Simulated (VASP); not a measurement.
# TiAl2 (Cmmm) in VASP: a series of runs, part 2 of 2

VASP 6.6.1.

### 3 Single point, PBEsol (strain -0.025 along x and y, -0.050 along z)

Input file INCAR:

```
SYSTEM = TiAl2
PREC     = Accurate       ! precision mode
ENCUT    = 520            ! plane-wave cutoff, eV
EDIFF    = 1E-7           ! SCF threshold, eV
ISMEAR   = 0              ! smearing method
SIGMA    = 0.15           ! smearing width, eV
LREAL    = .FALSE.        ! projectors in reciprocal space
LASPH    = .TRUE.         ! aspherical terms in the spheres
NELM     = 80             ! most SCF steps
ALGO     = Fast           ! electronic algorithm
ISIF     = 2              ! what is computed and relaxed
LWAVE    = .FALSE.        ! write WAVECAR
LCHARG   = .FALSE.        ! write CHGCAR
GGA      = PS             ! functional
NBANDS   = 27             ! bands
```

Input file KPOINTS:

```
Automatic mesh
0
G
  14 14 12
  0 0 0
```

Input file POSCAR:

```
TiAl2
1.0
    1.9015755909     -5.8756197550      0.0000000000
    1.9015755909      5.8756197550      0.0000000000
    0.0000000000      0.0000000000      3.7738037293
Ti Al
2 4
Direct
    0.6562199823      0.3437800177      0.0000000000
    0.3437800177      0.6562199823      0.0000000000
    0.0000000000      0.0000000000      0.0000000000
    0.8270962381      0.1729037619      0.5000000000
    0.1729037619      0.8270962381      0.5000000000
    0.5000000000      0.5000000000      0.5000000000
```

Potentials or basis: VASP PAW PBE potentials, release 64 (Ti_sv, Al).

Launch:

```
cat potpaw_PBE.64/Ti_sv/POTCAR potpaw_PBE.64/Al/POTCAR > POTCAR
mpirun -np 1 vasp_std > vasp.out
```

OUTCAR:

```text
SYSTEM = TiAl2
   PREC = Accurate
   ENCUT = 520
   EDIFF = 1E-7
   ISMEAR = 0
   LREAL = .FALSE.
   LASPH = .TRUE.
   NELM = 80
   ISIF = 2
   GGA = PS

 ion  position               nearest neighbor table
   1  0.656  0.344  0.000-   6 2.63   6 2.63   3 2.64   3 2.64   5 2.69   5 2.69   5 2.69   5 2.69
                             4 2.76   4 2.76   2 2.91   2 2.91
   2  0.344  0.656  0.000-   6 2.63   6 2.63   3 2.64   3 2.64   4 2.69   4 2.69   4 2.69   4 2.69
                             5 2.76   5 2.76   1 2.91   1 2.91
   3  0.000  0.000  0.000-   1 2.64   2 2.64   1 2.64   2 2.64   6 2.68   6 2.68   6 2.68   6 2.68
                             4 2.77   4 2.77   5 2.77   5 2.77
   4  0.827  0.173  0.500-   5 2.63   5 2.63   2 2.69   2 2.69   2 2.69   2 2.69   1 2.76   1 2.76
                             3 2.77   3 2.77   6 2.78   6 2.78
   5  0.173  0.827  0.500-   4 2.63   4 2.63   1 2.69   1 2.69   1 2.69   1 2.69   2 2.76   2 2.76
                             3 2.77   3 2.77   6 2.78   6 2.78
   6  0.500  0.500  0.500-   1 2.63   2 2.63   1 2.63   2 2.63   3 2.68   3 2.68   3 2.68   3 2.68
                             5 2.78   4 2.78   5 2.78   4 2.78

  LATTYP: Found a base centered orthorhombic cell.
 ALAT       =     3.8031511818
 B/A-ratio  =     3.0898691501
 C/A-ratio  =     0.9922833853

  Lattice vectors:

 A1 = (   1.9015755909,  -5.8756197550,   0.0000000000)
 A2 = (   1.9015755909,   5.8756197550,   0.0000000000)
 A3 = (   0.0000000000,   0.0000000000,   3.7738037293)

Analysis of symmetry for initial positions (statically):
=====================================================================
 Subroutine PRICEL returns:
 Original cell was already a primitive cell.

 Routine SETGRP: Setting up the symmetry group for a
 base centered orthorhombic supercell.

 Subroutine GETGRP returns: Found  8 space group operations
 (whereof  8 operations were pure point group operations)
 out of a pool of  8 trial point group operations.

The static configuration has the point symmetry D_2h.

[... 143 lines left out ...]
  Thomas-Fermi vector in A             =   2.367440
   LORBIT       =      0    0 simple, 1 ext, 2 COOP (PROOUT), +10 PAW based schemes
   GGA     = PS    functional components
   LHFCALC =     F    Hartree Fock is set to
   AEXX    =    0.0000 exact exchange contribution
   IVDW    =     0    specifies the selected vdW correction
   LEPSILON=     F    determine dielectric tensor
   LRPA    =     F    only Hartree local field effects (RPA)
 non-spin polarized calculation
 RMM-DIIS sequential band-by-band and
 Gauss-broadening in eV      SIGMA  =   0.15
  energy-cutoff  :      520.00
  volume of cell :       84.33
 maximum number of plane-waves:      2290
 NGX is ok and might be reduce to    48

 number of electron      36.0000001 magnetization

 Free energy of the ion-electron system (eV)
  ---------------------------------------------------
  ext. energy  EPLUGINS =         0.00000000
  ---------------------------------------------------
  free energy    TOTEN  =       -35.26426963 eV

  energy without entropy =      -35.23681110  energy(sigma->0) =      -35.25054036

 E-fermi :   9.7641     XC(G=0): -11.4671

 val. band max:        9.7622766416   @ k =   0.5000   0.5000   0.4167
 cond. band min:       9.7651791326   @ k =  -0.1429   0.1429   0.1667
 fundamental gap:      0.0029024910
 Fermi energy:         9.7640795537

 k-point     1 :       0.0000    0.0000    0.0000
  band No.  band energies     occupation
      1     -46.4016      2.00000
      2     -46.3582      2.00000
      3     -22.8864      2.00000
      4     -22.8838      2.00000
      5     -22.8504      2.00000
      6     -22.8398      2.00000
[... 709 lines left out ...]
     26      13.6773      0.00000
     27      14.3051      0.00000

 [... further k-points ...]

------------------------ aborting loop because EDIFF is reached ----------------------------------------

  FORCE on cell =-STRESS in cart. coord.  units (eV):
  Direction    XX          YY          ZZ          XY          YZ          ZX
  --------------------------------------------------------------------------------------
  -------------------------------------------------------------------------------------
  Total        7.0345337      6.9050795      8.7788327      0.0000000      0.0000000      0.0000000
  in kB      133.6501094    131.1905894    166.7902939      0.0000000      0.0000000      0.0000000
  external PRESSURE =     143.8769976 kB  Pullay stress =       0.0000000 kB

 VOLUME and BASIS-vectors are now :
 -----------------------------------------------------------------------------
  energy-cutoff  :      520.00
  volume of cell :       84.33
      direct lattice vectors                 reciprocal lattice vectors
     1.901575591 -5.875619755  0.000000000     0.262939850 -0.085097406  0.000000000
     1.901575591  5.875619755  0.000000000     0.262939850  0.085097406  0.000000000
     0.000000000  0.000000000  3.773803729     0.000000000  0.000000000  0.264984634

 POSITION                                       TOTAL-FORCE (eV/Angst)
 -----------------------------------------------------------------------------------
      1.90158     -1.83578      0.00000        -0.000000     -0.033084      0.000000
      1.90158      1.83578      0.00000        -0.000000      0.033084     -0.000000
      0.00000      0.00000      0.00000        -0.000000     -0.000000     -0.000000
      1.90158     -3.84379      1.88690        -0.000000     -0.123407     -0.000000
      1.90158      3.84379      1.88690        -0.000000      0.123407     -0.000000
      1.90158      0.00000      1.88690         0.000000      0.000000     -0.000000
 -----------------------------------------------------------------------------------
    total drift:                                0.000000     -0.000000      0.000000

  FREE ENERGIE OF THE ION-ELECTRON SYSTEM (eV)
  ---------------------------------------------------
  free  energy   TOTEN  =       -35.2642696298 eV

  energy  without entropy=      -35.2368110974  energy(sigma->0) =      -35.25054036
```

OSZICAR:

```text
N       E                     dE             d eps       ncg     rms          rms(c)
DAV:   1     0.341811854704E+03    0.34181E+03   -0.16578E+04 21666   0.137E+03
DAV:   2     0.309802501858E+00   -0.34150E+03   -0.33234E+03 21708   0.409E+02
DAV:   3    -0.355723134031E+02   -0.35882E+02   -0.35160E+02 37769   0.112E+02
[... 31 lines left out ...]
RMM:  35    -0.352642690396E+02   -0.10125E-06   -0.16242E-06 26873   0.549E-03    0.862E-03
RMM:  36    -0.352642691538E+02   -0.11415E-06   -0.24217E-06 24890   0.454E-03    0.991E-03
RMM:  37    -0.352642692306E+02   -0.76809E-07   -0.10209E-06 22079   0.359E-03    0.984E-03
RMM:  38    -0.352642695674E+02   -0.33682E-06   -0.36631E-06 20049   0.317E-03    0.986E-03
RMM:  39    -0.352642696298E+02   -0.62340E-07   -0.75426E-07 19783   0.295E-03
   1 F= -.35264270E+02 E0= -.35250540E+02  d E =-.274585E-01
```

stdout:

```text
POSCAR found type information on POSCAR TiAl
 POSCAR found :  2 types and       6 ions
 scaLAPACK will be used
 -----------------------------------------------------------------------------
[... 47 lines left out ...]
WARNING in EDDRMM: call to ZHEGV failed, returncode =   6  3      8
WARNING in EDDRMM: call to ZHEGV failed, returncode =   6  3     19
WARNING in EDDRMM: call to ZHEGV failed, returncode =   8  4     18
WARNING in EDDRMM: call to ZHEGV failed, returncode =   8  4     17
WARNING in EDDRMM: call to ZHEGV failed, returncode =   6  3     15
WARNING in
```

It took 27 min on 1 thread of Intel Xeon 6975P-C (Granite Rapids), shared host; peak memory 0.82 GiB.

What came out:

```
Free energy            : -35.2643 eV
Pressure               : 14.4 GPa
Largest force          : 0.123 eV/Å
Band gap on the k mesh : zero (bands 18 and 19 overlap by 1.86 eV)
```

Forces on the atoms (eV/Å):
```
Ti   0.000 -0.033  0.000
Ti   0.000  0.033  0.000
Al   0.000  0.000  0.000
Al   0.000 -0.123  0.000
Al   0.000  0.123  0.000
Al   0.000  0.000  0.000
```

Caveat: the cell differs from its parent crystal (strain -0.025 along x and y, -0.050 along z); the cell stands under pressure; the PAW data sets were made with another functional, which shifts forces and pressure a little.

### 4 Single point, PBEsol (strain -0.050 along x and y, +0.025 along z)

Input file INCAR:

```
ALGO = Fast
EDIFF = 1E-6
ENCUT = 520
GGA = PS
ISIF = 2
ISMEAR = 0
LASPH = T
LCHARG = F
LREAL = F
LWAVE = F
NBANDS = 27
NELM = 80
PREC = Accurate
SIGMA = 0.15
```

Input file KPOINTS:

```
k-points
0
Gamma
  14 14 12
```

Edit POSCAR of step 3 so:

```diff
@@ -2,5 +2,5 @@
 1.0
-    1.9015755909     -5.8756197550      0.0000000000
-    1.9015755909      5.8756197550      0.0000000000
-    0.0000000000      0.0000000000      3.7738037293
+    1.8528172424     -5.7249628382      0.0000000000
+    1.8528172424      5.7249628382      0.0000000000
+    0.0000000000      0.0000000000      4.0717356027
 Ti Al
```

Potentials or basis: VASP PAW PBE potentials, release 64 (Ti_sv, Al).

Launch:

```
cat potpaw_PBE.64/Ti_sv/POTCAR potpaw_PBE.64/Al/POTCAR > POTCAR
mpirun -np 1 vasp_std > vasp.out
```

OUTCAR:

```text
EDIFF = 1E-6
   ENCUT = 520
   GGA = PS
   ISIF = 2
   ISMEAR = 0
   LASPH = T
   LREAL = F
   NELM = 80
   PREC = Accurate

 ion  position               nearest neighbor table
   1  0.656  0.344  0.000-   3 2.58   3 2.58   6 2.71   6 2.71   5 2.76   5 2.76   5 2.76   5 2.76
                             4 2.82   4 2.82   2 2.84   2 2.84
   2  0.344  0.656  0.000-   3 2.58   3 2.58   6 2.71   6 2.71   4 2.76   4 2.76   4 2.76   4 2.76
                             5 2.82   5 2.82   1 2.84   1 2.84
   3  0.000  0.000  0.000-   1 2.58   2 2.58   1 2.58   2 2.58   6 2.75   6 2.75   6 2.75   6 2.75
                             4 2.84   4 2.84   5 2.84   5 2.84
   4  0.827  0.173  0.500-   5 2.56   5 2.56   6 2.71   6 2.71   2 2.76   2 2.76   2 2.76   2 2.76
                             1 2.82   1 2.82   3 2.84   3 2.84
   5  0.173  0.827  0.500-   4 2.56   4 2.56   6 2.71   6 2.71   1 2.76   1 2.76   1 2.76   1 2.76
                             2 2.82   2 2.82   3 2.84   3 2.84
   6  0.500  0.500  0.500-   1 2.71   2 2.71   1 2.71   2 2.71   5 2.71   4 2.71   5 2.71   4 2.71
                             3 2.75   3 2.75   3 2.75   3 2.75

  LATTYP: Found a base centered orthorhombic cell.
 ALAT       =     3.7056344848
 B/A-ratio  =     3.0898691502
 C/A-ratio  =     1.0987957985

[... 196 lines left out ...]

 k-point     1 :       0.0000    0.0000    0.0000
  band No.  band energies     occupation
      1     -46.7349      2.00000
      2     -46.6777      2.00000
      3     -23.2585      2.00000
      4     -23.2072      2.00000
      5     -23.1995      2.00000
      6     -23.1501      2.00000
[... 709 lines left out ...]
     26      13.3445      0.00000
     27      13.4915      0.00000

 [... further k-points ...]

------------------------ aborting loop because EDIFF is reached ----------------------------------------

  FORCE on cell =-STRESS in cart. coord.  units (eV):
  Direction    XX          YY          ZZ          XY          YZ          ZX
  --------------------------------------------------------------------------------------
  -------------------------------------------------------------------------------------
  Total        8.2498089      8.6977825      1.2669029      0.0000000      0.0000000      0.0000000
  in kB      153.0169892    161.3259776     23.4984427      0.0000000      0.0000000      0.0000000
  external PRESSURE =     112.6138032 kB  Pullay stress =       0.0000000 kB

 VOLUME and BASIS-vectors are now :
 -----------------------------------------------------------------------------
  energy-cutoff  :      520.00
  volume of cell :       86.38
      direct lattice vectors                 reciprocal lattice vectors
     1.852817242 -5.724962838  0.000000000     0.269859319 -0.087336811  0.000000000
     1.852817242  5.724962838  0.000000000     0.269859319  0.087336811  0.000000000
     0.000000000  0.000000000  4.071735603     0.000000000  0.000000000  0.245595514

 POSITION                                       TOTAL-FORCE (eV/Angst)
 -----------------------------------------------------------------------------------
      1.85282     -1.78871      0.00000         0.000000     -0.425613      0.000000
      1.85282      1.78871      0.00000         0.000000      0.425613     -0.000000
      0.00000      0.00000      0.00000         0.000000     -0.000000      0.000000
      1.85282     -3.74523      2.03587         0.000000     -0.216912      0.000000
      1.85282      3.74523      2.03587         0.000000      0.216912      0.000000
      1.85282      0.00000      2.03587        -0.000000      0.000000      0.000000
 -----------------------------------------------------------------------------------
    total drift:                                0.000000     -0.000000      0.000000

  FREE ENERGIE OF THE ION-ELECTRON SYSTEM (eV)
  ---------------------------------------------------
  free  energy   TOTEN  =       -35.2503885531 eV

  energy  without entropy=      -35.2237661075  energy(sigma->0) =      -35.23707733
```

OSZICAR:

```text
N       E                     dE             d eps       ncg     rms          rms(c)
DAV:   1     0.338173384068E+03    0.33817E+03   -0.16558E+04 21634   0.136E+03
DAV:   2     0.669387661615E-01   -0.33811E+03   -0.32918E+03 21660   0.406E+02
DAV:   3    -0.355193482130E+02   -0.35586E+02   -0.34838E+02 37391   0.111E+02
[... 24 lines left out ...]
RMM:  28    -0.352503844023E+02   -0.25035E-05   -0.27345E-05 31043   0.207E-02    0.194E-03
RMM:  29    -0.352503862486E+02   -0.18463E-05   -0.19569E-05 25618   0.159E-02    0.241E-03
RMM:  30    -0.352503871002E+02   -0.85164E-06   -0.11774E-05 23825   0.122E-02    0.210E-03
RMM:  31    -0.352503879914E+02   -0.89119E-06   -0.11012E-05 23910   0.117E-02    0.336E-03
RMM:  32    -0.352503885531E+02   -0.56166E-06   -0.80423E-06 22038   0.965E-03
   1 F= -.35250389E+02 E0= -.35237077E+02  d E =-.266224E-01
```

stdout:

```text
POSCAR found type information on POSCAR TiAl
 POSCAR found :  2 types and       6 ions
 scaLAPACK will be used
 -----------------------------------------------------------------------------
|                                                                             |
|                                                                             |
[... 38 lines left out ...]
WARNING in EDDRMM: call to ZHEGV failed, returncode =   6  3     10
WARNING in EDDRMM: call to ZHEGV failed, returncode =   6  3      9
WARNING in EDDRMM: call to ZHEGV failed, returncode =   6  3     11
WARNING in EDDRMM: call to ZHEGV failed, returncode =   8  4      8
WARNING in EDDRMM: call to ZHEGV failed, returncode =   8  4      8
WARNING in EDDRMM: call to ZHEGV failed, returncode =   8  4     27
WARNING in EDDRMM: call to ZHEGV failed, returncode =   8  4     25
WARNING in EDDRMM: call to ZHEGV failed, returncode =   8  4     23
```

It took 23 min on 1 thread of Intel Xeon 6975P-C (Granite Rapids), shared host; peak memory 0.84 GiB.

What came out:

```
Free energy            : -35.2504 eV
Pressure               : 11.3 GPa
Largest force          : 0.426 eV/Å
Band gap on the k mesh : zero (bands 18 and 19 overlap by 1.26 eV)
```

Forces on the atoms (eV/Å):
```
Ti   0.000 -0.426  0.000
Ti   0.000  0.426  0.000
Al   0.000  0.000  0.000
Al   0.000 -0.217  0.000
Al   0.000  0.217  0.000
Al   0.000  0.000  0.000
```

Levels at points of the mesh, in eV from the Fermi level:
| k point | band 14 | band 15 | band 16 | band 17 | band 18 | band 19 | band 20 | band 21 | band 22 | band 23 |
| --- | --- | --- | --- | --- | --- | --- | --- | --- | --- | --- |
| (0.00, 0.00, 0.00) | -1.89 | -1.29 | -1.24 | -0.41 | -0.38 | 0.34 | 0.40 | 1.09 | 1.16 | 1.44 |
| (0.50, 0.00, 0.00) | -2.23 | -1.81 | -1.71 | -1.06 | -0.63 | 0.80 | 0.85 | 1.57 | 1.82 | 2.05 |
| (0.50, 0.50, 0.00) | -2.21 | -1.57 | -1.19 | -1.09 | -0.26 | 0.15 | 0.94 | 1.35 | 1.35 | 1.61 |
| (0.00, 0.00, 0.50) | -2.52 | -1.42 | -0.64 | -0.03 | 0.07 | 0.42 | 0.98 | 1.13 | 1.50 | 1.60 |
| (0.50, 0.00, 0.50) | -3.93 | -2.36 | -1.77 | -1.45 | -1.10 | -0.52 | 0.97 | 1.04 | 1.64 | 1.95 |
| (0.50, 0.50, 0.50) | -2.15 | -1.89 | -0.90 | 0.38 | 0.58 | 1.03 | 1.24 | 1.66 | 1.95 | 2.05 |

Caveat: the cell differs from its parent crystal (strain -0.050 along x and y, +0.025 along z); the stress differs along the axes, from 2 to 16 GPa; the PAW data sets were made with another functional, which shifts forces and pressure a little.

### 5 Summary

```csv
cell,further INCAR settings,gap on the mesh (eV),pressure (GPa),largest force (eV/Å)
"a = 6.017, b = 6.017, c = 3.972 Å, angles 90.0, 90.0, 144.1°, 6 atoms",ALGO = Fast; EDIFF = 1e-07; NBANDS = 27,none,15.0,0.33
"a = 6.176, b = 6.176, c = 3.774 Å, angles 90.0, 90.0, 144.1°, 6 atoms",ALGO = Fast; EDIFF = 1e-07; NBANDS = 27,none,14.4,0.12
"a = 6.017, b = 6.017, c = 4.072 Å, angles 90.0, 90.0, 144.1°, 6 atoms",ALGO = Fast; EDIFF = 1e-06; NBANDS = 27,none,11.3,0.43
```

Alike in all rows: task single point; level PBEsol; potentials or basis VASP PAW PBE potentials, release 64 (Ti_sv, Al); no spin polarisation; k mesh 14 × 14 × 12; cutoff (eV) 520; smearing gaussian 0.15 eV.

Caveats: the PAW data sets were made with another functional, which shifts forces and pressure a little; the stress differs along the axes, from 9 to 19 GPa (at least some runs); the cell stands under pressure (at least some runs); the stress differs along the axes, from 2 to 16 GPa (at least some runs).

Absolute energies hang on the potentials; compare differences alone.
